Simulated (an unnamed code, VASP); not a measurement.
Si2W: VASP beside the unnamed code

The input INCAR:

```
SYSTEM = Si2W
PREC = Accurate ; ENCUT = 520
EDIFF = 1E-6 ; ISMEAR = 0
SIGMA = 0.03 ; LREAL = .False.
LASPH = .True. ; NELM = 100
ALGO = Normal ; ISIF = 2
LWAVE = .False. ; LCHARG = .False.
GGA = PE ; NBANDS = 43
```

File KPOINTS:

```
regular mesh
0
Gamma
  9 9 6
  0 0 0
```

POSCAR

```
Si2W
1.0
    4.5199185558      0.0000000000      0.0000000000
   -2.2599592779      3.9143642923      0.0000000000
    0.0000000000      0.0000000000      6.9276791704
Si W
6 3
Direct
    0.8050634200      0.6101268399      0.5000000000
    0.1949365800      0.8050634200      0.8333333333
    0.6101268399      0.8050634200      0.1666666667
    0.1949365800      0.3898731601      0.5000000000
    0.8050634200      0.1949365800      0.8333333333
    0.3898731601      0.1949365800      0.1666666667
    0.0000000000      0.5000000000      0.1666666667
    0.5000000000      0.5000000000      0.8333333333
    0.5000000000      0.0000000000      0.5000000000
```

Input for the unnamed code:

```yaml
crystal:
  lattice:
    - [4.5199185558, 0.0, 0.0]
    - [-2.2599592779, 3.9143642923, 0.0]
    - [0.0, 0.0, 6.9276791704]
  atoms:
    - { symbol: Si, position: [0.80506342, 0.6101268399, 0.5] }
    - { symbol: Si, position: [0.19493658, 0.80506342, 0.8333333333] }
    - { symbol: Si, position: [0.6101268399, 0.80506342, 0.1666666667] }
    - { symbol: Si, position: [0.19493658, 0.3898731601, 0.5] }
    - { symbol: Si, position: [0.80506342, 0.19493658, 0.8333333333] }
    - { symbol: Si, position: [0.3898731601, 0.19493658, 0.1666666667] }
    - { symbol: W, position: [0.0, 0.5, 0.1666666667] }
    - { symbol: W, position: [0.5, 0.5, 0.8333333333] }
    - { symbol: W, position: [0.5, 0.0, 0.5] }
basis:
  ecutwfc: 420
kpoints:
  mp_grid: { grid: [9, 9, 6] }
hamiltonian:
  xc: pbe
  pseudopotentials: { kind: paw, paw: { folder: soft_1 } }
scf:
  occupations: { method: gaussian, width: 0.03 }
output:
  forces: true
  stress: true
  eigenvalues: true
```

Alike in both runs: task single point; functional PBE; k mesh 9 × 9 × 6; occupations gaussian, width 0.03 eV; no spin polarisation.

```csv
,VASP,unnamed code
version,VASP 6.6.1,unnamed code
potentials or method,"VASP PAW PBE potentials, release 64 (Si, W_sv)","scalar-relativistic, plane waves, PAW"
plane-wave cutoff (eV),520,420
valence electrons in the cell,66,66
```

```tsv
	VASP	unnamed code	unnamed code less VASP
gap on the k mesh at the Fermi level (eV)	0.09	0.09	+0.001
least direct gap on the mesh (eV)	0.69	0.69	+0.002
pressure (GPa)	9.9	9.9	-0.02
traceless stress, the component that is largest in VASP (GPa)	-13.51	-13.56	-0.052
rms of the force components (eV/Å)	1.847	1.848	+0.0003
```

Atom by atom the forces differ by 0.000 eV/Å (rms over components).

Neither program's run includes spin-orbit coupling.

How long it took:

|  | VASP | unnamed code |
| --- | --- | --- |
| wall time | not given | 1.6 s |
| run on | 1 core | 4 threads |
| processor | Intel Xeon 6975P-C (Granite Rapids) | AMD EPYC 9R45 (Zen 5) |
| launch command | `mpirun -np 1 vasp_std > vasp.out` | `dft run input.yaml --threads 4 --pin off --max-ram 8192MiB --backend cpu --events-out ev --progress --plain --runs-dir out` |

Each time is that of a single run on a host shared with other jobs, which can slow it. A run may also have computed things that aren't shown. The unnamed code was a development build.
